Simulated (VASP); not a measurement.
# Mn3RhPb (Pm-3m) in VASP: a series of runs

The runs below take Mn3RhPb through single point, with PBE, LDA, PBE+U.

Everything below comes from runs of VASP 6.6.1. Logs are shortened: lines on timing, memory, paths and dates and some standing lists are left out, and cuts for length are marked.

### Step 1. The cell of the first run

It takes space group Pm-3m (No. 221, cubic). Conventional cell: a = 4.440 Å, b = 4.440 Å, c = 4.440 Å, α = 90.00°, β = 90.00°, γ = 90.00°. Pb (site symmetry m-3m) has 12 Mn at 3.14 Å and 8 Rh at 3.85 Å within 4.1 Å. Rh (site symmetry m-3m) has 6 Mn at 2.22 Å within 2.9 Å. Mn (site symmetry 4/mmm) has 2 Rh at 2.22 Å within 2.9 Å.

### Step 2. Single point, PBE

Input file INCAR:

```
ALGO = Normal
EDIFF = 1E-6
ENCUT = 500
GGA = PE
GGA_COMPAT = F
ISIF = 2
ISMEAR = 1
LASPH = T
LCHARG = T
LELF = T
LREAL = F
LVHAR = T
LWAVE = F
NBANDS = 42
NELM = 120
PREC = Accurate
SIGMA = 0.0214
```

Input file KPOINTS:

```
k-points
0
Gamma
  4 4 4
```

Input file POSCAR:

```
Mn3RhPb
1.0
    4.4398360000      0.0000000000      0.0000000000
    0.0000000000      4.4398360000      0.0000000000
    0.0000000000      0.0000000000      4.4398360000
Pb Rh Mn
1 1 3
Direct
    0.0000000000      0.0000000000      0.0000000000
    0.5000000000      0.5000000000      0.5000000000
    0.0000000000      0.5000000000      0.5000000000
    0.5000000000      0.0000000000      0.5000000000
    0.5000000000      0.5000000000      0.0000000000
```

Potentials or basis: VASP PAW PBE potentials, release 64 (Pb_d, Rh_pv, Mn_pv).

The run is started by

```bash
> cat potpaw_PBE.64/Pb_d/POTCAR potpaw_PBE.64/Rh_pv/POTCAR potpaw_PBE.64/Mn_pv/POTCAR > POTCAR
> mpirun -np 1 vasp_std > vasp.out
```

OUTCAR:

```text
EDIFF = 1E-6
   ENCUT = 500
   GGA = PE
   ISIF = 2
   ISMEAR = 1
   LASPH = T
   LREAL = F
   NELM = 120
   PREC = Accurate

 ion  position               nearest neighbor table
   1  0.000  0.000  0.000-   3 3.14   4 3.14   5 3.14   3 3.14   4 3.14   3 3.14   5 3.14   3 3.14
                             4 3.14   5 3.14   4 3.14   5 3.14
   2  0.500  0.500  0.500-   3 2.22   4 2.22   5 2.22   5 2.22   4 2.22   3 2.22
   3  0.000  0.500  0.500-   2 2.22   2 2.22   4 3.14   5 3.14   1 3.14   5 3.14   1 3.14   4 3.14
                             1 3.14   1 3.14   4 3.14   5 3.14   5 3.14   4 3.14
   4  0.500  0.000  0.500-   2 2.22   2 2.22   3 3.14   5 3.14   1 3.14   5 3.14   1 3.14   3 3.14
                             5 3.14   5 3.14   1 3.14   3 3.14   1 3.14   3 3.14
   5  0.500  0.500  0.000-   2 2.22   2 2.22   3 3.14   4 3.14   1 3.14   3 3.14   4 3.14   1 3.14
                             4 3.14   4 3.14   1 3.14   3 3.14   3 3.14   1 3.14

  LATTYP: Found a simple cubic cell.
 ALAT       =     4.4398360000

  Lattice vectors:

 A1 = (   4.4398360000,   0.0000000000,   0.0000000000)
 A2 = (   0.0000000000,   4.4398360000,   0.0000000000)
 A3 = (   0.0000000000,   0.0000000000,   4.4398360000)

Analysis of symmetry for initial positions (statically):
=====================================================================
 Subroutine PRICEL returns:
 Original cell was already a primitive cell.

 Routine SETGRP: Setting up the symmetry group for a
 simple cubic supercell.

 Subroutine GETGRP returns: Found 48 space group operations
 (whereof 48 operations were pure point group operations)
 out of a pool of 48 trial point group operations.

The static configuration has the point symmetry O_h .

Analysis of symmetry for dynamics (positions and initial velocities):
=====================================================================
 Subroutine PRICEL returns:
 Original cell was already a primitive cell.

 Routine SETGRP: Setting up the symmetry group for a
 simple cubic supercell.

 Subroutine GETGRP returns: Found 48 space group operations
 (whereof 48 operations were pure point group operations)
 out of a pool of 48 trial point group operations.

The dynamic configuration has the point symmetry O_h .

 Subroutine INISYM returns: Found 48 space group operations
 (whereof 48 operations are pure point group operations),
 and found     1 'primitive' translations

----------------------------------------------------------------------------------------

                                     Primitive cell

  volume of cell :      87.5187

  direct lattice vectors                    reciprocal lattice vectors
     4.439836000  0.000000000  0.000000000     0.225233545  0.000000000  0.000000000
     0.000000000  4.439836000  0.000000000     0.000000000  0.225233545  0.000000000
     0.000000000  0.000000000  4.439836000     0.000000000  0.000000000  0.225233545

  length of vectors
     4.439836000  4.439836000  4.439836000     0.225233545  0.225233545  0.225233545

  position of ions in fractional coordinates (direct lattice)
     0.000000000  0.000000000  0.000000000
     0.500000000  0.500000000  0.500000000
     0.000000000  0.500000000  0.500000000
     0.500000000  0.000000000  0.500000000
     0.500000000  0.500000000  0.000000000

  ion indices of the primitive-cell ions
   primitive index   ion index
                 1           1
                 2           2
                 3           3
                 4           4
                 5           5

----------------------------------------------------------------------------------------

 KPOINTS: k-points

Automatic generation of k-mesh.
 Grid dimensions read from file:
 generate k-points for:    4    4    4

 Generating k-lattice:

  Cartesian coordinates                     Fractional coordinates (reciprocal lattice)
     0.056308386  0.000000000  0.000000000     0.250000000  0.000000000  0.000000000
     0.000000000  0.056308386  0.000000000     0.000000000  0.250000000  0.000000000
     0.000000000  0.000000000  0.056308386     0.000000000  0.000000000  0.250000000

  Length of vectors
     0.056308386  0.056308386  0.056308386

  Shift w.r.t. Gamma in fractional coordinates (k-lattice)
     0.000000000  0.000000000  0.000000000

 Subroutine IBZKPT returns following result:
 ===========================================

 Found     10 irreducible k-points:

 Following reciprocal coordinates:
            Coordinates               Weight
  0.000000  0.000000  0.000000      1.000000
  0.250000  0.000000  0.000000      6.000000
  0.500000  0.000000  0.000000      3.000000
  0.250000  0.250000  0.000000     12.000000
  0.500000  0.250000  0.000000     12.000000
  0.500000  0.500000  0.000000      3.000000
  0.250000  0.250000  0.250000      8.000000
  0.500000  0.250000  0.250000     12.000000
  0.500000  0.500000  0.250000      6.000000
  0.500000  0.500000  0.500000      1.000000
   k-points           NKPTS =     10   k-points in BZ     NKDIM =     10   number of bands    NBANDS=     42
   number of dos      NEDOS =    301   number of ions     NIONS =      5
   total plane-waves  NPLWV =  32768
   dimension x,y,z NGX =    32 NGY =   32 NGZ =   32
   dimension x,y,z NGXF=    64 NGYF=   64 NGZF=   64
   ions per type =               1   1   3
   NGX,Y,Z   is equivalent  to a cutoff of  11.98, 11.98, 11.98 a.u.
   NGXF,Y,Z  is equivalent  to a cutoff of  23.96, 23.96, 23.96 a.u.
 SYSTEM =  unknown system
   PREC   = accura    normal or accurate (medium, high low for compatibility)
   ISTART =      0    job   : 0-new  1-cont  2-samecut
   ICHARG =      2    charge: 1-file 2-atom 10-const
   ISPIN  =      1    spin polarized calculation?
   LNONCOLLINEAR =      F non collinear calculations
   LSORBIT =      F    spin-orbit coupling
   LASPH  =      T    aspherical Exc in radial PAW
   ENCUT  =  500.0 eV  36.75 Ry    6.06 a.u.   8.09  8.09  8.09*2*pi/ulx,y,z
   NELM   =    120;   NELMIN=  2; NELMDL= -5     # of ELM steps
   EDIFF  = 0.1E-05   stopping-criterion for ELM
   LREAL  =      F    real-space projection
   EDIFFG = 0.1E-04   stopping-criterion for IOM
   NSW    =      0    number of steps for IOM
   IBRION =     -1    ionic relax: 0-MD 1-quasi-New 2-CG
   NFREE  =      0    steps in history (QN), initial steepest desc. (CG)
   ISIF   =      2    stress and relaxation
   ISYM   =      2    0-nonsym 1-usesym 2-fastsym
   POTIM  = 0.5000    time-step for ionic-motion
   TEBEG  =    0.0;   TEEND  =   0.0 temperature during run
   PSTRESS=    0.0 pullay stress
   NELECT =      68.0000    total number of electrons
   NUPDOWN=      -1.0000    fix difference up-down
   EMIN   =  10.00;   EMAX   =-10.00  energy-range for DOS
   EFERMI =   0.00;   METHOD = LEGACY
   ISMEAR =     1;   SIGMA  =   0.02  broadening in eV -4-tet -1-fermi 0-gaus
   EFERMI_NEDOS =   21; number of points for ismear=-14 and -15
   IALGO  =     38    algorithm
   IMIX   =      4    mixing-type and parameters
     AMIX     =   0.40;   BMIX     =  1.00
     AMIX_MAG =   1.60;   BMIX_MAG =  1.00
  volume/ion in A,a.u.               =      17.50       118.12
  Fermi-wavevector in a.u.,A,eV,Ry     =   1.505027  2.844088 30.818630  2.265105
  Thomas-Fermi vector in A             =   2.615929
   LORBIT       =      0    0 simple, 1 ext, 2 COOP (PROOUT), +10 PAW based schemes
   GGA     = PE    functional components
   LHFCALC =     F    Hartree Fock is set to
   AEXX    =    0.0000 exact exchange contribution
   IVDW    =     0    specifies the selected vdW correction
   LEPSILON=     F    determine dielectric tensor
   LRPA    =     F    only Hartree local field effects (RPA)
 non-spin polarized calculation
 Methfessel and Paxton  Order N= 1 SIGMA  =   0.02
  energy-cutoff  :      500.00
  volume of cell :       87.52
 maximum number of plane-waves:      2272
   NGX = 17   NGY = 17   NGZ = 17

 number of electron      67.9999858 magnetization

 Free energy of the ion-electron system (eV)
  ---------------------------------------------------
  ext. energy  EPLUGINS =         0.00000000
  ---------------------------------------------------
  free energy    TOTEN  =       -30.30632608 eV

  energy without entropy =      -30.30632079  energy(sigma->0) =      -30.30632432

 E-fermi :   7.9534     XC(G=0): -11.7524

 val. band max:        7.9486777682   @ k =   0.5000   0.5000   0.2500
 cond. band min:       7.9621265430   @ k =   0.5000   0.2500   0.2500
 fundamental gap:      0.0134487748
 Fermi energy:         7.9533580982

 k-point     1 :       0.0000    0.0000    0.0000
  band No.  band energies     occupation
      1     -40.8310      2.00000
      2     -40.8310      2.00000
      3     -40.8310      2.00000
      4     -39.7723      2.00000
      5     -39.7723      2.00000
      6     -39.7723      2.00000
[... 34 lines left out ...]
     41       9.4831      0.00000
     42       9.4831      0.00000

 k-point     2 :       0.2500    0.0000    0.0000
  band No.  band energies     occupation
      1     -40.8291      2.00000
      2     -40.8291      2.00000
      3     -40.6316      2.00000
      4     -39.7874      2.00000
      5     -39.7697      2.00000
      6     -39.7697      2.00000
[... 34 lines left out ...]
     41       9.3601      0.00000
     42       9.4025      0.00000

 k-point     3 :       0.5000    0.0000    0.0000
  band No.  band energies     occupation
      1     -40.8272      2.00000
      2     -40.8272      2.00000
      3     -40.2780      2.00000
      4     -39.9298      2.00000
      5     -39.7659      2.00000
      6     -39.7659      2.00000
[... 34 lines left out ...]
     41      10.6810      0.00000
     42      10.6810      0.00000

 k-point     4 :       0.2500    0.2500    0.0000
  band No.  band energies     occupation
      1     -40.8272      2.00000
      2     -40.6335      2.00000
      3     -40.6259      2.00000
      4     -39.7860      2.00000
      5     -39.7787      2.00000
      6     -39.7675      2.00000
[... 214 lines left out ...]
     41       9.0803      0.00000
     42       9.3266      0.00000

 k-point     9 :       0.5000    0.5000    0.2500
  band No.  band energies     occupation
      1     -40.6242      2.00000
      2     -40.2891      2.00000
      3     -40.2665      2.00000
      4     -39.8685      2.00000
      5     -39.8685      2.00000
      6     -39.7819      2.00000
[... 34 lines left out ...]
     41       8.4312      0.00000
     42       9.4483      0.00000

 k-point    10 :       0.5000    0.5000    0.5000
  band No.  band energies     occupation
      1     -40.3008      2.00000
      2     -40.2666      2.00000
      3     -40.2666      2.00000
      4     -39.8283      2.00000
      5     -39.8283      2.00000
      6     -39.8283      2.00000
[... 34 lines left out ...]
     41       8.2608     -0.00000
     42       8.2608     -0.00000

------------------------ aborting loop because EDIFF is reached ----------------------------------------

  FORCE on cell =-STRESS in cart. coord.  units (eV):
  Direction    XX          YY          ZZ          XY          YZ          ZX
  --------------------------------------------------------------------------------------
  -------------------------------------------------------------------------------------
  Total        2.1409540      2.1409540      2.1409540      0.0000000      0.0000000     -0.0000000
  in kB       39.1937778     39.1937778     39.1937778      0.0000000      0.0000000     -0.0000000
  external PRESSURE =      39.1937778 kB  Pullay stress =       0.0000000 kB

 VOLUME and BASIS-vectors are now :
 -----------------------------------------------------------------------------
  energy-cutoff  :      500.00
  volume of cell :       87.52
      direct lattice vectors                 reciprocal lattice vectors
     4.439836000  0.000000000  0.000000000     0.225233545  0.000000000  0.000000000
     0.000000000  4.439836000  0.000000000     0.000000000  0.225233545  0.000000000
     0.000000000  0.000000000  4.439836000     0.000000000  0.000000000  0.225233545

 POSITION                                       TOTAL-FORCE (eV/Angst)
 -----------------------------------------------------------------------------------
      0.00000      0.00000      0.00000         0.000000      0.000000      0.000000
      2.21992      2.21992      2.21992         0.000000      0.000000      0.000000
      0.00000      2.21992      2.21992         0.000000      0.000000      0.000000
      2.21992      0.00000      2.21992         0.000000      0.000000      0.000000
      2.21992      2.21992      0.00000         0.000000      0.000000      0.000000
 -----------------------------------------------------------------------------------
    total drift:                                0.000000     -0.000000     -0.000000

  FREE ENERGIE OF THE ION-ELECTRON SYSTEM (eV)
  ---------------------------------------------------
  free  energy   TOTEN  =       -30.3063260792 eV

  energy  without entropy=      -30.3063207906  energy(sigma->0) =      -30.30632432
```

It took 23 s on 1 thread of Intel Xeon Platinum 8375C at 2.90GHz (Ice Lake), shared host; peak memory 0.19 GiB.

What came out:

```yaml
Free_energy: -30.3063 eV
Pressure: 3.9 GPa
Band_gap_on_the_k_mesh: zero (bands 34 and 35 overlap by 1.11 eV)
```

Levels at points of the mesh, in eV from the Fermi level:
| k point | band 31 | band 32 | band 33 | band 34 | band 35 | band 36 | band 37 | band 38 |
| --- | --- | --- | --- | --- | --- | --- | --- | --- |
| (0.00, 0.00, 0.00) | -0.25 | -0.25 | 0.22 | 0.22 | 0.22 | 0.53 | 0.53 | 1.09 |
| (0.50, 0.00, 0.00) | -0.89 | -0.37 | -0.14 | -0.08 | 0.22 | 0.71 | 0.71 | 0.87 |
| (0.50, 0.50, 0.00) | -0.76 | -0.76 | -0.50 | -0.13 | 0.03 | 0.04 | 0.31 | 0.58 |
| (0.50, 0.50, 0.50) | -0.83 | -0.83 | -0.83 | -0.79 | -0.79 | -0.79 | 0.04 | 0.04 |

Caveat: the cell stands under pressure; spin-orbit coupling is left out, which moves the levels of the heavy elements; the run has no spin polarisation. Spin polarisation is off, so any magnetic state and its effect on volume and gap are missing.

### Step 3. Single point, LDA

Input file INCAR:

```
SYSTEM = Mn3RhPb
PREC = Accurate ; ENCUT = 500
EDIFF = 1E-6 ; ISMEAR = 1
SIGMA = 0.0214 ; LREAL = .False.
LASPH = .True. ; NELM = 120
ALGO = Normal ; ISIF = 2
LWAVE = .False. ; LCHARG = .False.
NBANDS = 42 ; GGA_COMPAT = .False.
```

Input file KPOINTS:

```
Automatic mesh
0
Gamma
  4 4 4
  0 0 0
```

POSCAR is that of step 2.

Potentials or basis: VASP PAW LDA potentials, release 64 (Pb_d, Rh_pv, Mn_pv).

The run is started by

```bash
> cat potpaw_LDA.64/Pb_d/POTCAR potpaw_LDA.64/Rh_pv/POTCAR potpaw_LDA.64/Mn_pv/POTCAR > POTCAR
> mpirun -np 1 vasp_std > vasp.out
```

OUTCAR:

```text
SYSTEM = Mn3RhPb
   PREC = Accurate
   ENCUT = 500
   EDIFF = 1E-6
   ISMEAR = 1
   LREAL = .False.
   LASPH = .True.
   NELM = 120
   ISIF = 2

 ion  position               nearest neighbor table
   1  0.000  0.000  0.000-   3 3.14   4 3.14   5 3.14   3 3.14   4 3.14   3 3.14   5 3.14   3 3.14
                             4 3.14   5 3.14   4 3.14   5 3.14
   2  0.500  0.500  0.500-   3 2.22   4 2.22   5 2.22   5 2.22   4 2.22   3 2.22
   3  0.000  0.500  0.500-   2 2.22   2 2.22   4 3.14   5 3.14   1 3.14   5 3.14   1 3.14   4 3.14
                             1 3.14   1 3.14   4 3.14   5 3.14   5 3.14   4 3.14
   4  0.500  0.000  0.500-   2 2.22   2 2.22   3 3.14   5 3.14   1 3.14   5 3.14   1 3.14   3 3.14
                             5 3.14   5 3.14   1 3.14   3 3.14   1 3.14   3 3.14
   5  0.500  0.500  0.000-   2 2.22   2 2.22   3 3.14   4 3.14   1 3.14   3 3.14   4 3.14   1 3.14
[... 639 lines left out ...]
  Total       -3.0105145     -3.0105145     -3.0105145     -0.0000000     -0.0000000     -0.0000000
  in kB      -55.1125515    -55.1125515    -55.1125515     -0.0000000     -0.0000000     -0.0000000
  external PRESSURE =     -55.1125515 kB  Pullay stress =       0.0000000 kB

 VOLUME and BASIS-vectors are now :
 -----------------------------------------------------------------------------
  energy-cutoff  :      500.00
  volume of cell :       87.52
      direct lattice vectors                 reciprocal lattice vectors
     4.439836000  0.000000000  0.000000000     0.225233545  0.000000000  0.000000000
     0.000000000  4.439836000  0.000000000     0.000000000  0.225233545  0.000000000
     0.000000000  0.000000000  4.439836000     0.000000000  0.000000000  0.225233545

 POSITION                                       TOTAL-FORCE (eV/Angst)
 -----------------------------------------------------------------------------------
      0.00000      0.00000      0.00000         0.000000      0.000000      0.000000
      2.21992      2.21992      2.21992         0.000000      0.000000      0.000000
      0.00000      2.21992      2.21992         0.000000      0.000000      0.000000
      2.21992      0.00000      2.21992         0.000000      0.000000      0.000000
      2.21992      2.21992      0.00000         0.000000      0.000000      0.000000
 -----------------------------------------------------------------------------------
    total drift:                                0.000000     -0.000000     -0.000000

  FREE ENERGIE OF THE ION-ELECTRON SYSTEM (eV)
  ---------------------------------------------------
  free  energy   TOTEN  =       -35.3835024502 eV

  energy  without entropy=      -35.3829614127  energy(sigma->0) =      -35.38332210
```

OSZICAR:

```text
N       E                     dE             d eps       ncg     rms          rms(c)
DAV:   1     0.897353729306E+03    0.89735E+03   -0.37910E+04   840   0.203E+03
DAV:   2     0.358810528838E+02   -0.86147E+03   -0.83746E+03   850   0.596E+02
DAV:   3    -0.358932094663E+02   -0.71774E+02   -0.67543E+02   978   0.188E+02
DAV:   4    -0.394904294597E+02   -0.35972E+01   -0.34190E+01  1030   0.398E+01
DAV:   5    -0.396728712620E+02   -0.18244E+00   -0.18003E+00  1102   0.909E+00    0.229E+01
DAV:   6    -0.478095784419E+02   -0.81367E+01   -0.96724E+01   982   0.759E+01    0.412E+01
DAV:   7    -0.359915303353E+02    0.11818E+02   -0.91605E+01   940   0.539E+01    0.588E+00
DAV:   8    -0.355184108074E+02    0.47312E+00   -0.31959E+00   940   0.124E+01    0.356E+00
DAV:   9    -0.353902980102E+02    0.12811E+00   -0.53273E-01   992   0.526E+00    0.109E+00
DAV:  10    -0.353867824361E+02    0.35156E-02   -0.47737E-02  1022   0.204E+00    0.613E-01
DAV:  11    -0.353837578625E+02    0.30246E-02   -0.48627E-03  1004   0.568E-01    0.229E-01
DAV:  12    -0.353835510308E+02    0.20683E-03   -0.10429E-03   948   0.252E-01    0.104E-01
DAV:  13    -0.353835153637E+02    0.35667E-04   -0.19158E-04   926   0.126E-01    0.413E-02
DAV:  14    -0.353835032050E+02    0.12159E-04   -0.19591E-05   928   0.437E-02    0.689E-03
DAV:  15    -0.353835024502E+02    0.75482E-06   -0.15953E-06   566   0.120E-02
   1 F= -.35383502E+02 E0= -.35383322E+02  d E =-.541038E-03
```

stdout:

```text
POSCAR found type information on POSCAR PbRhMn
 POSCAR found :  3 types and       5 ions
 scaLAPACK will be used
 LDA part: xc-table for (Slater(with rela. corr.)+CA(PZ))
 , standard interpolation
 POSCAR, INCAR and KPOINTS ok, starting setup
 FFT: planning ... GRIDC
 FFT: planning ... GRID_SOFT
 FFT: planning ... GRID
 WAVECAR not read
 entering main loop
```

It took 20 s on 1 thread of Intel Xeon Platinum 8375C at 2.90GHz (Ice Lake), shared host; peak memory 0.17 GiB.

What came out:

| Item | Value |
| --- | --- |
| Free energy | -35.3835 eV |
| Pressure | -5.5 GPa |
| Band gap on the k mesh | zero (bands 34 and 35 overlap by 1.07 eV) |

Levels at points of the mesh, in eV from the Fermi level:
| k point | band 32 | band 33 | band 34 | band 35 | band 36 | band 37 |
| --- | --- | --- | --- | --- | --- | --- |
| (0.00, 0.00, 0.00) | -0.24 | 0.18 | 0.18 | 0.18 | 0.50 | 0.51 |
| (0.50, 0.00, 0.00) | -0.36 | -0.16 | -0.10 | 0.19 | 0.70 | 0.70 |
| (0.50, 0.50, 0.00) | -0.77 | -0.54 | -0.15 | 0.03 | 0.05 | 0.31 |
| (0.50, 0.50, 0.50) | -0.83 | -0.83 | -0.77 | -0.77 | -0.77 | 0.04 |

Caveat: the cell stands under tension; spin-orbit coupling is left out, which moves the levels of the heavy elements; the run has no spin polarisation. Spin polarisation is off, so any magnetic state and its effect on volume and gap are missing.

(Part 1 of 2 ends here.)

The gap in the log of VASP goes by the Fermi energy; the results here count the filled bands.